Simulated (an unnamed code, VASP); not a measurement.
# One calculation of La, two programs

File INCAR:

```
  PREC = Accurate
  ENCUT = 520
  EDIFF = 1E-8
  ISMEAR = -1
  SIGMA = 0.05
  LREAL = False
  LASPH = True
  NELM = 80
  ALGO = Normal
  ISIF = 2
  LWAVE = False
  LCHARG = False
  GGA = CA
  LEFG = True
  NBANDS = 18
```

KPOINTS

```
Automatic mesh
0
Gamma
  11 11 6
```

Contents of POSCAR:

```
La
1.0
    3.7500020507      0.0187500102      0.0187500102
   -1.8587630401      3.2382220350      0.0068629801
    0.0303500000      0.0303500000      6.0700000000
La
2
Direct
    0.3333333333      0.6666666667      0.2500000000
    0.6666666667      0.3333333333      0.7500000000
```

Input for the unnamed code:

```yaml
crystal:
  lattice:
    - [3.7500020507, 0.0187500102, 0.0187500102]
    - [-1.8587630401, 3.238222035, 0.0068629801]
    - [0.03035, 0.03035, 6.07]
  atoms:
    - { symbol: La, position: [0.3333333333, 0.6666666667, 0.25] }
    - { symbol: La, position: [0.6666666667, 0.3333333333, 0.75] }
kpoints:
  mp_grid: { grid: [11, 11, 6] }
scf:
  occupations: { method: fermi_dirac, width: 0.05 }
hamiltonian:
  xc: lda
  pseudopotentials: { kind: paw }
output:
  forces: true
  stress: true
  eigenvalues: true
  efg: { contact_densities: true }
```

Change from the starting cell: equal xy, yz and zx shear strains of +1 %, PAW files.

Alike in both runs: task electric field gradients; functional LDA; k mesh 11 × 11 × 6; occupations fermi-dirac, width 0.05 eV; no spin polarisation.

|  | VASP | unnamed code |
| --- | --- | --- |
| version | VASP 6.6.1 | unnamed code |
| potentials or method | VASP PAW LDA potentials, release 64 (La) | PAW with the unnamed code's default frozen-core files, scalar-relativistic |
| plane-wave cutoff (eV) | 520 | 420 |
| valence electrons in the cell | 22 | 22 |

The unnamed code gave:

| Quantity | Value |
| --- | --- |
| pressure (GPa) | -3.0 |
| traceless stress, the component that is largest in VASP (GPa) | -0.14 |
| size of Vzz on the site where it differs most (V/Å²) | 11.0 |

Q: Which values does VASP return?

A: Pressure (GPa): -3.1; traceless stress, the component that is largest in VASP (GPa): -0.14; size of Vzz on the site where it differs most (V/Å²): 11.9.

LDA's correlation is that of Perdew and Zunger in VASP and of Perdew and Wang (1992) in the unnamed code.

Spin-orbit coupling is off throughout.

Time and hardware:

- unnamed code: 18 s of wall time on 1 thread of an Intel Xeon Platinum 8488C (Sapphire Rapids), started by `dft run input.yaml --threads 1 --pin off --max-ram 3072MiB --backend cpu --events-out ev --progress --plain --runs-dir out`.

Each run was timed once on a host shared with other jobs, which can slow it. A time includes anything else that the run computed. The unnamed code was a development build. These times show the scale of the cost.
